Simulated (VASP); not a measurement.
Wanted: the native input for a VASP 6.6.1 run.

| Quantity | Value |
| --- | --- |
| Task | relaxation of cell and atoms |
| Functional | PBE |
| Potentials or basis | VASP PAW PBE potentials, release 64 (Cr_pv, B, S) |
| Cutoff | 600 eV |
| k mesh | 12 × 12 × 6 |
| Occupations | gaussian, width 0.1 eV |
| Spin | no spin polarisation |
| Dipole correction | no |
| Further INCAR settings | ALGO = Normal; EDIFF = 1e-06; IBRION = 2; EDIFFG = -0.01; NSW = 100; ISIF = 3 |

The structure of CrB3S2 lies in POSCAR:

```
CrB3S2
1.0
    4.0070284081      0.0000000000      0.0000000000
   -2.0035142040      3.4701883951      0.0000000000
    0.0000000000      0.0000000000      7.1565671708
Cr B S
1 3 2
Direct
    0.0000000000      0.0000000000      0.0000000000
    0.5000000000      0.0000000000      0.0000000000
    0.0000000000      0.5000000000      0.0000000000
    0.5000000000      0.5000000000      0.0000000000
    0.0000000000      0.0000000000      0.6928942135
    0.0000000000      0.0000000000      0.3071057865
```

The cell was generated, and may not be a known phase.

The input as run:

INCAR

```
SYSTEM = CrB3S2
PREC = Accurate ; ENCUT = 600
EDIFF = 1E-6 ; ISMEAR = 0
SIGMA = 0.1 ; LREAL = .False.
LASPH = .True. ; NELM = 100
ALGO = Normal ; ISIF = 3
LWAVE = .False. ; LCHARG = .False.
GGA = PE ; IBRION = 2
NSW = 100 ; EDIFFG = -0.01
```

KPOINTS

```
Automatic mesh
0
Gamma
  12 12 6
  0 0 0
```

Potentials or basis: VASP PAW PBE potentials, release 64 (Cr_pv, B, S).

Run with:

```sh
$ cat potpaw_PBE.64/Cr_pv/POTCAR potpaw_PBE.64/B/POTCAR potpaw_PBE.64/S/POTCAR > POTCAR
$ mpirun -np 1 vasp_std > vasp.out
```

Results of the run:

```
Relaxed volume                        : 16.83 Å³/atom
Relaxed cell                          : a = 4.002 Å, b = 4.002 Å, c = 7.282 Å, α = 90.00°, β = 90.00°, γ = 120.00°
Space group after relaxing (to 0.1 Å) : P6/mmm (No. 191)
Energy gained by relaxing             : 0.6 meV/atom
Ionic steps                           : 15
Pressure after relaxing               : 0.0 GPa
Largest force after relaxing          : 0.004 eV/Å
Band gap on the k mesh                : zero (an odd number of electrons rules out a gap without spin polarisation)
```

Caveat: this functional lacks dispersion, which binds layers or chains, so the pressure and a relaxed spacing across them are unreliable; an odd number of electrons without spin polarisation forces a metal; a magnetic or distorted state may lie lower; the run has no spin polarisation.

Run time: 24 min on 1 thread of Intel(R) Xeon(R) Platinum 8259CL CPU @ 2.50GHz (Skylake/Cascade Lake) (shared host), peak memory 0.39 GiB.
